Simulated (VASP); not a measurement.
A run of VASP 6.6.1 is set up as follows.

Contents of POSCAR:

```
AgSnClF5
1.0
    2.8325020000      4.8299690000     -0.0984910000
   -2.9089090000      4.8740830000     -0.0280560000
   -0.0358790000     -3.2983190000      4.9016890000
Sn Ag F Cl
1 1 5 1
Direct
    0.9882770000      0.0094610000      0.0109100000
    0.5012060000      0.5055380000      0.5021700000
    0.4152820000      0.8036330000      0.2379920000
    0.8288290000      0.0163130000      0.2616640000
    0.5651420000      0.2018600000      0.7600010000
    0.9684540000      0.5732830000      0.7467380000
    0.1919550000      0.9669000000      0.7503980000
    0.0089000000      0.4276550000      0.2501150000
```

Contents of INCAR.step1:

```
SYSTEM = AgSnClF5
  PREC = Accurate
  ENCUT = 520
  ISMEAR = -5
  SIGMA = 0.1
  LREAL = .False.
  LASPH = .True.
  NELM = 100
  LMAXMIX = 4
  NBANDS = 44
  NELECT = 65.0
  GGA = PE
  ALGO = Normal
  EDIFF = 1E-4
  LWAVE = .True.
  LCHARG = .False.
```

Contents of INCAR.step2:

```
SYSTEM = AgSnClF5
  PREC = Accurate
  ENCUT = 520
  EDIFF = 1E-7
  ISMEAR = -1
  SIGMA = 0.1
  LREAL = .False.
  LASPH = .True.
  NELM = 100
  ALGO = Normal
  ISIF = 2
  LWAVE = .False.
  LCHARG = .False.
  LMAXMIX = 4
  METAGGA = R2SCAN
  LMIXTAU = .True.
  LORBIT = 11
  NBANDS = 44
  NELECT = 65.0
  ISTART = 1
```

File KPOINTS:

```
Automatic mesh
0
Gamma
  4 4 4
  0 0 0
```

Potentials or basis: VASP PAW PBE potentials, release 64 (Sn_d, Ag, F, Cl).

The run is started by

```console
$ cat potpaw_PBE.64/Sn_d/POTCAR potpaw_PBE.64/Ag/POTCAR potpaw_PBE.64/F/POTCAR potpaw_PBE.64/Cl/POTCAR > POTCAR
$ cp INCAR.step1 INCAR
$ mpirun -np 1 vasp_std > vasp.out
$ cp INCAR.step2 INCAR
$ mpirun -np 1 vasp_std > vasp.out
```

(1) Predict the largest force.

## Answers

(1) 7.158 eV/Å.

Caveat: the cell carries a net charge on a neutralising background, which shifts energy and pressure; the PAW data sets were made with another functional, which shifts forces and pressure a little; an odd number of electrons without spin polarisation forces a metal; a magnetic or distorted state may lie lower.

The r2SCAN single point behind this (8 atoms in its input) took 19 min on one MPI rank of Intel Xeon Platinum 8259CL (Skylake/Cascade Lake). The host was shared with other jobs.
